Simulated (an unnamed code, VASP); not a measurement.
## Two plane-wave programs on GaP

```xyz
2
Lattice="0.0000 2.7258 2.7258 2.7258 0.0000 2.7258 2.7258 2.7258 0.0000" Properties=species:S:1:pos:R:3 pbc="T T T"
Ga    0.0000    0.0000    0.0000
P     4.0887    4.0887    4.0887
```

Alike in both runs: task single point; functional LDA; k mesh 6 × 6 × 6; occupations gaussian, width 0.1 eV; no spin polarisation.

|  | VASP | unnamed code |
| --- | --- | --- |
| version | VASP 6.6.1 | unnamed code |
| potentials or method | VASP PAW LDA potentials, release 64 (Ga_d, P), cutoff 520 eV | scalar-relativistic, plane waves, PAW |
| valence electrons in the cell | 18 | 18 |

|  | VASP | unnamed code | unnamed code less VASP |
| --- | --- | --- | --- |
| gap on the k mesh at the Fermi level (eV) | 1.49 | 1.49 | +0.001 |
| least direct gap on the mesh (eV) | 1.63 | 1.60 | -0.029 |
| pressure (GPa) | -2.7 | -2.8 | -0.11 |

LDA's correlation is that of Perdew and Zunger in VASP and of Perdew and Wang (1992) in the unnamed code.

Cost of the runs:

|  | VASP | unnamed code |
| --- | --- | --- |
| wall time | not given | 0.57 s |
| run on | 1 core | 4 threads |
| processor | AMD EPYC 7R13 | Intel Xeon Platinum 8488C (Sapphire Rapids) |
| launch command | `mpirun -np 1 vasp_std > vasp.out` | `dft run input.yaml --threads 4 --pin off --max-ram 10240MiB --backend cpu --events-out ev --progress --plain --runs-dir out` |

Each time is that of a single run on a host shared with other jobs, which can slow it. A run may also have computed things that aren't shown. The unnamed code was a development build. These times show the scale of the cost.
